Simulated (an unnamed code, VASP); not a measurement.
# Ag in VASP and in the unnamed code

```xyz
1
Lattice="0.0000 2.0268 2.0268 2.0268 0.0000 2.0268 2.0268 2.0268 0.0000" Properties=species:S:1:pos:R:3 pbc="T T T"
Ag    0.0000    0.0000    0.0000
```

Alike in both runs: functional PBEsol; k mesh 17 × 17 × 17; occupations fermi-dirac, width 0.1 eV; no spin polarisation.

The unnamed code relaxed the structure, and its values are those at the end. VASP's run is a single point on that final structure, the one shown.

|  | VASP | unnamed code |
| --- | --- | --- |
| version | VASP 6.6.1 | unnamed code |
| potentials or method | VASP PAW PBE potentials, release 64 (Ag) | PAW with the unnamed code's default frozen-core files, scalar-relativistic |
| plane-wave cutoff (eV) | 500 | 420 |
| valence electrons in the cell | 11 | 19 |

|  | VASP | unnamed code | unnamed code less VASP |
| --- | --- | --- | --- |
| pressure (GPa) | -0.2 | 0.0 | +0.18 |

VASP's potentials were made for PBE, not for PBEsol. VASP's potentials hold 11 valence electrons a cell and the unnamed code's 19, so a difference there can come from the potentials and not from the codes.

Cost of the runs:

- unnamed code: 6 s of wall time on 1 thread of an Arm Neoverse V2, started by `dft run input.yaml --threads 1 --pin off --max-ram 3584MiB --backend cpu --events-out ev --progress --plain --runs-dir out`.

Each time is that of a single run on a host shared with other jobs, which can slow it. The unnamed code's time covers its whole relaxation, of 4 steps. The unnamed code was a development build.
